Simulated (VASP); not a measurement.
# GaSb (I-4m2) in VASP: notebook

The runs below take GaSb through single point, with PBEsol.

Program: VASP 6.6.1. These are calculated values, not measurements. Logs are shortened: lines on timing, memory, paths and dates and some standing lists are left out, and cuts for length are marked.

## (1) The cell of the first run

The structure is tetragonal, space group I-4m2 (No. 119). The conventional cell has a = 4.278 Å, b = 4.278 Å, c = 6.148 Å, α = 90.00°, β = 90.00°, γ = 90.00°. Within 3.5 Å of Ga (site symmetry -4m2) lie 4 Sb at 2.63 Å. Within 3.5 Å of Sb (site symmetry -4m2) lie 4 Ga at 2.63 Å.

## (2) Single point, PBEsol (strained cell)

INCAR reads:

```
SYSTEM = GaSb
ALGO = Normal
EDIFF = 1E-6
ENCUT = 500
GGA = PS
GGA_COMPAT = .False.
ISIF = 2
ISMEAR = 0
LASPH = .True.
LCHARG = .False.
LREAL = .False.
LWAVE = .False.
NBANDS = 16
NELM = 120
PREC = Accurate
SIGMA = 0.1
```

KPOINTS reads:

```
k-points
0
Gamma
  10 10 10
  0 0 0
```

POSCAR reads:

```
GaSb
1.0
    0.0000000000      3.0251137357      3.0740044627
    3.0251137357      0.0000000000      3.0740044627
    3.0251137357      3.0251137357      0.0000000000
Ga Sb
1 1
Direct
    0.0000000000      0.0000000000      0.0000000000
    0.2500000000      0.2500000000      0.2500000000
```

Potentials or basis: VASP PAW PBE potentials, release 64 (Ga_d, Sb).

Launch:

```
$ cat potpaw_PBE.64/Ga_d/POTCAR potpaw_PBE.64/Sb/POTCAR > POTCAR
$ mpirun -np 1 vasp_std > vasp.out
```

OUTCAR:

```text
SYSTEM = GaSb
   EDIFF = 1E-6
   ENCUT = 500
   GGA = PS
   ISIF = 2
   ISMEAR = 0
   LASPH = .True.
   LREAL = .False.
   NELM = 120
   PREC = Accurate

 ion  position               nearest neighbor table
   1  0.000  0.000  0.000-   2 2.63   2 2.63   2 2.63   2 2.63
   2  0.250  0.250  0.250-   1 2.63   1 2.63   1 2.63   1 2.63

  LATTYP: Found a body centered tetragonal cell.
 ALAT       =     4.2781568727
 C/A-ratio  =     1.4370695391

  Lattice vectors:

 A1 = (  -3.0251137357,   0.0000000000,   3.0740044627)
 A2 = (   3.0251137357,   0.0000000000,   3.0740044627)
 A3 = (   0.0000000000,   3.0251137357,  -3.0740044627)

Analysis of symmetry for initial positions (statically):
=====================================================================
 Subroutine PRICEL returns:
 Original cell was already a primitive cell.

 Routine SETGRP: Setting up the symmetry group for a
 body centered tetragonal supercell.

 Subroutine GETGRP returns: Found  8 space group operations
 (whereof  8 operations were pure point group operations)
 out of a pool of 16 trial point group operations.

The static configuration has the point symmetry D_2d.

Analysis of symmetry for dynamics (positions and initial velocities):
=====================================================================
 Subroutine PRICEL returns:
 Original cell was already a primitive cell.

 Routine SETGRP: Setting up the symmetry group for a
 body centered tetragonal supercell.

 Subroutine GETGRP returns: Found  8 space group operations
 (whereof  8 operations were pure point group operations)
 out of a pool of 16 trial point group operations.

The dynamic configuration has the point symmetry D_2d.

 Subroutine INISYM returns: Found  8 space group operations
 (whereof  8 operations are pure point group operations),
 and found     1 'primitive' translations

----------------------------------------------------------------------------------------

                                     Primitive cell

  volume of cell :      56.2624

  direct lattice vectors                    reciprocal lattice vectors
     0.000000000  3.025113736  3.074004463    -0.165283042  0.165283042  0.162654286
     3.025113736  0.000000000  3.074004463     0.165283042 -0.165283042  0.162654286
     3.025113736  3.025113736  0.000000000     0.165283042  0.165283042 -0.162654286

  length of vectors
     4.312866396  4.312866396  4.278156873     0.284769002  0.284769002  0.284769002

  position of ions in fractional coordinates (direct lattice)
     0.000000000  0.000000000  0.000000000
     0.250000000  0.250000000  0.250000000

  ion indices of the primitive-cell ions
   primitive index   ion index
                 1           1
                 2           2

----------------------------------------------------------------------------------------

 KPOINTS: k-points

Automatic generation of k-mesh.
 Grid dimensions read from file:
 generate k-points for:   10   10   10

 Generating k-lattice:

  Cartesian coordinates                     Fractional coordinates (reciprocal lattice)
    -0.016528304  0.016528304  0.016265429     0.100000000 -0.000000000  0.000000000
     0.016528304 -0.016528304  0.016265429    -0.000000000  0.100000000  0.000000000
     0.016528304  0.016528304 -0.016265429     0.000000000  0.000000000  0.100000000

  Length of vectors
     0.028476900  0.028476900  0.028476900

  Shift w.r.t. Gamma in fractional coordinates (k-lattice)
     0.000000000  0.000000000  0.000000000

 Subroutine IBZKPT returns following result:
 ===========================================

 Found    102 irreducible k-points:

 Following reciprocal coordinates:
            Coordinates               Weight
  0.000000  0.000000  0.000000      1.000000
  0.100000  0.000000  0.000000      8.000000
  0.200000  0.000000  0.000000      8.000000
  0.300000  0.000000  0.000000      8.000000
  0.400000  0.000000  0.000000      8.000000
  0.500000  0.000000  0.000000      4.000000
[... 16 lines left out ...]
  0.300000  0.300000  0.000000      2.000000
  0.400000  0.300000  0.000000      8.000000
 [... further k-points ...]
   k-points           NKPTS =    102   k-points in BZ     NKDIM =    102   number of bands    NBANDS=     16
   number of dos      NEDOS =    301   number of ions     NIONS =      2
   total plane-waves  NPLWV =  32768
   dimension x,y,z NGX =    32 NGY =   32 NGZ =   32
   dimension x,y,z NGXF=    64 NGYF=   64 NGZF=   64
   ions per type =               1   1
   NGX,Y,Z   is equivalent  to a cutoff of  12.33, 12.33, 12.43 a.u.
   NGXF,Y,Z  is equivalent  to a cutoff of  24.67, 24.67, 24.87 a.u.
 SYSTEM =  GaSb
   PREC   = accura    normal or accurate (medium, high low for compatibility)
   ISTART =      0    job   : 0-new  1-cont  2-samecut
   ICHARG =      2    charge: 1-file 2-atom 10-const
   ISPIN  =      1    spin polarized calculation?
   LNONCOLLINEAR =      F non collinear calculations
   LSORBIT =      F    spin-orbit coupling
   LASPH  =      T    aspherical Exc in radial PAW
   ENCUT  =  500.0 eV  36.75 Ry    6.06 a.u.   7.86  7.86  7.80*2*pi/ulx,y,z
   NELM   =    120;   NELMIN=  2; NELMDL= -5     # of ELM steps
   EDIFF  = 0.1E-05   stopping-criterion for ELM
   LREAL  =      F    real-space projection
   EDIFFG = 0.1E-04   stopping-criterion for IOM
   NSW    =      0    number of steps for IOM
   IBRION =     -1    ionic relax: 0-MD 1-quasi-New 2-CG
   NFREE  =      0    steps in history (QN), initial steepest desc. (CG)
   ISIF   =      2    stress and relaxation
   ISYM   =      2    0-nonsym 1-usesym 2-fastsym
   POTIM  = 0.5000    time-step for ionic-motion
   TEBEG  =    0.0;   TEEND  =   0.0 temperature during run
   PSTRESS=    0.0 pullay stress
   NELECT =      18.0000    total number of electrons
   NUPDOWN=      -1.0000    fix difference up-down
   EMIN   =  10.00;   EMAX   =-10.00  energy-range for DOS
   EFERMI =   0.00;   METHOD = LEGACY
   ISMEAR =     0;   SIGMA  =   0.10  broadening in eV -4-tet -1-fermi 0-gaus
   EFERMI_NEDOS =   21; number of points for ismear=-14 and -15
   IALGO  =     38    algorithm
   IMIX   =      4    mixing-type and parameters
     AMIX     =   0.40;   BMIX     =  1.00
     AMIX_MAG =   1.60;   BMIX_MAG =  1.00
  volume/ion in A,a.u.               =      28.13       189.84
[... 37 lines left out ...]
      3     -10.1224      2.00000
      4     -10.0708      2.00000
      5     -10.0693      2.00000
      6      -6.7163      2.00000
[... 8 lines left out ...]
     15      13.4005      0.00000
     16      13.6807      0.00000

 k-point     2 :       0.1000    0.0000    0.0000
  band No.  band energies     occupation
      1     -10.1263      2.00000
      2     -10.1223      2.00000
      3     -10.1211      2.00000
      4     -10.0710      2.00000
      5     -10.0694      2.00000
      6      -6.6110      2.00000
[... 8 lines left out ...]
     15      12.7415      0.00000
     16      12.9563      0.00000

 k-point     3 :       0.2000    0.0000    0.0000
  band No.  band energies     occupation
      1     -10.1339      2.00000
      2     -10.1192      2.00000
      3     -10.1179      2.00000
      4     -10.0713      2.00000
      5     -10.0695      2.00000
      6      -6.3041      2.00000
[... 8 lines left out ...]
     15      12.3683      0.00000
     16      12.4746      0.00000

 k-point     4 :       0.3000    0.0000    0.0000
  band No.  band energies     occupation
      1     -10.1433      2.00000
      2     -10.1156      2.00000
      3     -10.1144      2.00000
      4     -10.0714      2.00000
      5     -10.0694      2.00000
      6      -5.8328      2.00000
[... 8 lines left out ...]
     15      12.7346      0.00000
     16      12.7367      0.00000

 k-point     5 :       0.4000    0.0000    0.0000
  band No.  band energies     occupation
      1     -10.1508      2.00000
      2     -10.1131      2.00000
      3     -10.1118      2.00000
      4     -10.0711      2.00000
      5     -10.0689      2.00000
      6      -5.3096      2.00000
[... 8 lines left out ...]
     15      13.7200      0.00000
     16      13.8065      0.00000

 k-point     6 :       0.5000    0.0000    0.0000
  band No.  band energies     occupation
      1     -10.1537      2.00000
      2     -10.1122      2.00000
      3     -10.1109      2.00000
      4     -10.0709      2.00000
      5     -10.0686      2.00000
      6      -5.0400      2.00000
[... 8 lines left out ...]
     15      14.7629      0.00000
     16      14.8991      0.00000

 k-point     7 :       0.1000    0.1000    0.0000
  band No.  band energies     occupation
      1     -10.1297      2.00000
      2     -10.1200      2.00000
      3     -10.1200      2.00000
      4     -10.0704      2.00000
      5     -10.0701      2.00000
      6      -6.5781      2.00000
[... 8 lines left out ...]
     15      11.8553      0.00000
     16      13.8066      0.00000

 k-point     8 :       0.2000    0.1000    0.0000
  band No.  band energies     occupation
      1     -10.1358      2.00000
      2     -10.1176      2.00000
      3     -10.1168      2.00000
      4     -10.0709      2.00000
      5     -10.0702      2.00000
      6      -6.3396      2.00000
[... 8 lines left out ...]
     15      12.2836      0.00000
     16      13.4060      0.00000

 k-point     9 :       0.3000    0.1000    0.0000
  band No.  band energies     occupation
      1     -10.1436      2.00000
      2     -10.1150      2.00000
      3     -10.1131      2.00000
      4     -10.0713      2.00000
      5     -10.0702      2.00000
      6      -5.9203      2.00000
[... 8 lines left out ...]
     15      12.8179      0.00000
     16      13.4301      0.00000
[... 172 lines left out ...]
 k-point    19 :       0.5000    0.2000    0.0000
  band No.  band energies     occupation
      1     -10.1584      2.00000
      2     -10.1082      2.00000
      3     -10.1054      2.00000
      4     -10.0730      2.00000
      5     -10.0699      2.00000
      6      -4.8553      2.00000
[... 8 lines left out ...]
     15      14.8079      0.00000
     16      14.8962      0.00000

 k-point    20 :      -0.4000    0.2000    0.0000
  band No.  band energies     occupation
      1     -10.1578      2.00000
      2     -10.1087      2.00000
      3     -10.1063      2.00000
      4     -10.0714      2.00000
      5     -10.0713      2.00000
      6      -4.7652      2.00000
[... 8 lines left out ...]
     15      13.3565      0.00000
     16      14.3104      0.00000

 k-point    21 :      -0.3000    0.2000    0.0000
  band No.  band energies     occupation
      1     -10.1537      2.00000
      2     -10.1101      2.00000
      3     -10.1090      2.00000
      4     -10.0728      2.00000
      5     -10.0698      2.00000
      6      -5.1516      2.00000
[... 8 lines left out ...]
     15      13.3805      0.00000
     16      14.9187      0.00000

 k-point    22 :      -0.2000    0.2000    0.0000
  band No.  band energies     occupation
      1     -10.1469      2.00000
      2     -10.1129      2.00000
      3     -10.1125      2.00000
      4     -10.0732      2.00000
      5     -10.0690      2.00000
      6      -5.6591      2.00000
[... 8 lines left out ...]
     15      13.6433      0.00000
     16      14.2816      0.00000

 k-point    23 :       0.3000    0.3000    0.0000
  band No.  band energies     occupation
      1     -10.1569      2.00000
      2     -10.1054      2.00000
      3     -10.1054      2.00000
      4     -10.0767      2.00000
      5     -10.0682      2.00000
      6      -5.5251      2.00000
[... 8 lines left out ...]
     15      14.7892      0.00000
     16      14.8160      0.00000

 k-point    24 :       0.4000    0.3000    0.0000
  band No.  band energies     occupation
      1     -10.1623      2.00000
      2     -10.1028      2.00000
      3     -10.1021      2.00000
      4     -10.0779      2.00000
      5     -10.0680      2.00000
      6      -5.0896      2.00000
[... 8 lines left out ...]
     15      15.2662      0.00000
     16      15.3446      0.00000

 [... further k-points ...]

------------------------ aborting loop because EDIFF is reached ----------------------------------------

  FORCE on cell =-STRESS in cart. coord.  units (eV):
  Direction    XX          YY          ZZ          XY          YZ          ZX
  --------------------------------------------------------------------------------------
  -------------------------------------------------------------------------------------
  Total        0.3794985      0.3794985      0.1222837      0.0000000     -0.0000000      0.0000000
  in kB       10.8069401     10.8069401      3.4822602      0.0000000     -0.0000000      0.0000000
  external PRESSURE =       8.3653802 kB  Pullay stress =       0.0000000 kB

 VOLUME and BASIS-vectors are now :
 -----------------------------------------------------------------------------
  energy-cutoff  :      500.00
  volume of cell :       56.26
      direct lattice vectors                 reciprocal lattice vectors
     0.000000000  3.025113736  3.074004463    -0.165283042  0.165283042  0.162654286
     3.025113736  0.000000000  3.074004463     0.165283042 -0.165283042  0.162654286
     3.025113736  3.025113736  0.000000000     0.165283042  0.165283042 -0.162654286

 POSITION                                       TOTAL-FORCE (eV/Angst)
 -----------------------------------------------------------------------------------
      0.00000      0.00000      0.00000        -0.000000     -0.000000      0.000000
      1.51256      1.51256      1.53700         0.000000      0.000000      0.000000
 -----------------------------------------------------------------------------------
    total drift:                               -0.000000     -0.000000      0.000001

  FREE ENERGIE OF THE ION-ELECTRON SYSTEM (eV)
  ---------------------------------------------------
  free  energy   TOTEN  =        -8.1497821289 eV

  energy  without entropy=       -8.1496439663  energy(sigma->0) =       -8.14971305
```

Wall time 54 s (1 thread of Intel Xeon 8481C, shared host); peak memory 0.24 GiB.

Results:

- Free energy: -8.1498 eV
- Pressure: 0.8 GPa
- Band gap on the k mesh: 0.08 eV

Caveat: the cell differs from its parent crystal (strained cell); semilocal functionals underestimate gaps, and a narrow one can read as zero; the PAW data sets were made with another functional, which shifts forces and pressure a little; spin-orbit coupling is left out, which moves the levels of the heavy elements. A k mesh can miss the band edges.

## (3) Single point, PBEsol (strained cell)

INCAR reads:

```
PREC     = Accurate       # precision mode
ENCUT    = 500            # plane-wave cutoff, eV
EDIFF    = 1E-6           # SCF threshold, eV
ISMEAR   = 0              # smearing method
SIGMA    = 0.1            # smearing width, eV
LREAL    = False          # projectors in reciprocal space
LASPH    = True           # aspherical terms in the spheres
NELM     = 120            # most SCF steps
ALGO     = Normal         # electronic algorithm
ISIF     = 2              # what is computed and relaxed
LWAVE    = False          # write WAVECAR
LCHARG   = False          # write CHGCAR
GGA      = PS             # functional
NBANDS   = 16             # bands
GGA_COMPAT= False
```

KPOINTS reads:

```
regular mesh
0
Gamma
  10 10 10
```

POSCAR reads:

```
GaSb
1.0
    0.0000000000      3.0251137357      3.0791060187
    3.0251137357      0.0000000000      3.0791060187
    3.0251137357      3.0251137357      0.0000000000
Ga Sb
1 1
Direct
    0.0000000000      0.0000000000      0.0000000000
    0.2500000000      0.2500000000      0.2500000000
```

Potentials or basis: VASP PAW PBE potentials, release 64 (Ga_d, Sb).

Launch:

```
$ cat potpaw_PBE.64/Ga_d/POTCAR potpaw_PBE.64/Sb/POTCAR > POTCAR
$ mpirun -np 1 vasp_std > vasp.out
```

It used 48 s of CPU time on 1 thread of Intel Xeon 8481C, on a shared host.

The run converged. Its results:

```
Free energy            : -8.1499 eV
Pressure               : 0.7 GPa
Band gap on the k mesh : 0.07 eV
```

Stress tensor (GPa, compression positive):
```
1.02 0.00 0.00
0.00 1.02 0.00
0.00 0.00 0.21
```

Levels at points of the mesh, in eV from the valence-band top:
| k point | band 7 | band 8 | band 9 | band 10 | band 11 | band 12 |
| --- | --- | --- | --- | --- | --- | --- |
| (0.00, 0.00, 0.00) | -0.11 | 0.00 | 0.00 | 0.07 | 2.70 | 2.70 |
| (0.50, 0.00, 0.00) | -6.51 | -1.29 | -1.15 | 0.34 | 3.64 | 3.73 |
| (0.50, 0.50, 0.00) | -7.00 | -2.61 | -2.61 | 0.88 | 1.17 | 8.72 |
| (0.50, 0.00, 0.50) | -6.91 | -2.72 | -2.71 | 0.74 | 1.06 | 8.71 |

Caveat: the cell differs from its parent crystal (strained cell); semilocal functionals underestimate gaps, and a narrow one can read as zero; the PAW data sets were made with another functional, which shifts forces and pressure a little; spin-orbit coupling is left out, which moves the levels of the heavy elements. A k mesh can miss the band edges.

## (4) Single point, PBEsol (strained cell)

INCAR reads:

```
ALGO = Normal ; EDIFF = 1E-6
ENCUT = 500 ; GGA = PS
GGA_COMPAT = False ; ISIF = 2
ISMEAR = 0 ; LASPH = True
LCHARG = False ; LREAL = False
LWAVE = False ; NBANDS = 16
NELM = 120 ; PREC = Accurate
SIGMA = 0.1
```

KPOINTS reads:

```
k-points
0
Gamma
  10 10 10
```

POSCAR reads:

```
GaSb
1.0
    0.0000000000      3.0251137357      3.0830234168
    3.0251137357      0.0000000000      3.0830234168
    3.0251137357      3.0251137357      0.0000000000
Ga Sb
1 1
Direct
    0.0000000000      0.0000000000      0.0000000000
    0.2500000000      0.2500000000      0.2500000000
```

Launch:

```
$ cat potpaw_PBE.64/Ga_d/POTCAR potpaw_PBE.64/Sb/POTCAR > POTCAR
$ mpirun -np 1 vasp_std > vasp.out
```

Wall time 52 s (1 thread of Intel Xeon 8481C, shared host); peak memory 0.23 GiB.

Results (log left out):

* Free energy: -8.1500 eV
* Pressure: 0.7 GPa
* Band gap on the k mesh: 0.05 eV

Stress tensor (GPa, compression positive):
```
0.97 0.00 0.00
0.00 0.97 0.00
0.00 0.00 0.10
```

Levels at points of the mesh, in eV from the valence-band top:
| k point | band 7 | band 8 | band 9 | band 10 | band 11 | band 12 |
| --- | --- | --- | --- | --- | --- | --- |
| (0.00, 0.00, 0.00) | -0.11 | 0.00 | 0.00 | 0.05 | 2.70 | 2.70 |
| (0.50, 0.00, 0.00) | -6.51 | -1.29 | -1.14 | 0.33 | 3.63 | 3.73 |
| (0.50, 0.50, 0.00) | -7.00 | -2.60 | -2.60 | 0.88 | 1.17 | 8.71 |
| (0.50, 0.00, 0.50) | -6.91 | -2.72 | -2.71 | 0.74 | 1.06 | 8.70 |

Caveat: the cell differs from its parent crystal (strained cell); semilocal functionals underestimate gaps, and a narrow one can read as zero; the PAW data sets were made with another functional, which shifts forces and pressure a little; spin-orbit coupling is left out, which moves the levels of the heavy elements. A k mesh can miss the band edges.

## (5) Summary

```tsv
cell	gap on the mesh (eV)	pressure (GPa)
a = 4.313, b = 4.313, c = 4.278 Å, angles 60.3, 60.3, 59.5°, 2 atoms	0.08	0.8
a = 4.317, b = 4.317, c = 4.278 Å, angles 60.3, 60.3, 59.4°, 2 atoms	0.07	0.7
a = 4.319, b = 4.319, c = 4.278 Å, angles 60.3, 60.3, 59.4°, 2 atoms	0.05	0.7
```

Alike in all rows: task single point; level PBEsol; potentials or basis VASP PAW PBE potentials, release 64 (Ga_d, Sb); no spin polarisation; k mesh 10 × 10 × 10; cutoff (eV) 500; smearing gaussian 0.1 eV.

Caveats: semilocal functionals underestimate gaps, and a narrow one can read as zero; the PAW data sets were made with another functional, which shifts forces and pressure a little; spin-orbit coupling is left out, which moves the levels of the heavy elements.

Absolute energies hang on the potentials; compare differences alone.
